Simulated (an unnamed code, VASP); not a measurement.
YTaTe2I in VASP and in the unnamed code

```
Y Ta Te I
1.0
    -4.19560    4.19560    5.47418
     4.19560   -4.19560    5.47418
     4.19560    4.19560   -5.47418
Y Ta Te I
2 2 4 2
Cartesian
  0.0000 0.0000 2.7371
  0.0000 0.0000 8.2113
  0.0000 0.0000 0.0000
  0.0000 0.0000 5.4742
  2.0964 6.2920 0.0000
  2.0992 -2.0964 5.4742
  2.0992 2.0964 0.0000
  2.0964 2.0992 5.4742
  0.0000 4.1956 0.0000
  4.1956 0.0000 0.0000
```

Alike in both runs: functional PBE; k mesh 3 × 3 × 3; occupations gaussian, width 0.2 eV; no spin polarisation.

The unnamed code relaxed the structure, and its values are those at the end. VASP's run is a single point on that final structure, the one shown.

|  | VASP | unnamed code |
| --- | --- | --- |
| version | VASP 6.6.1 | unnamed code |
| potentials or method | VASP PAW PBE potentials, release 64 (Y_sv, Ta_pv, Te, I) | scalar-relativistic, plane waves, PAW |
| plane-wave cutoff (eV) | 520 | 420 |
| valence electrons in the cell | 82 | 146 |

The unnamed code gave:

| Item | Value |
| --- | --- |
| gap on the k mesh at the Fermi level (eV) | none |
| pressure (GPa) | 0.2 |
| rms of the force components (eV/Å) | 0.004 |

Task: Which values does VASP return?

Result: gap on the k mesh at the Fermi level (eV): none; pressure (GPa): 0.2; rms of the force components (eV/Å): 0.003.

A gap of «none» marks a metal or a gap that the smearing closes. VASP's potentials hold 82 valence electrons a cell and the unnamed code's 146, so a difference there can come from the potentials and not from the codes.

Spin-orbit coupling is off throughout.

How long it took:

- unnamed code: 133 s of wall time on 1 thread of an Arm Neoverse V1, started by `dft run input.yaml --threads 1 --pin off --max-ram 2560MiB --backend cpu --events-out ev --progress --plain --runs-dir out`.

Each run was timed once on a shared host, so it is rough. The unnamed code's time covers its whole relaxation, of 7 steps. The unnamed code was a development build.
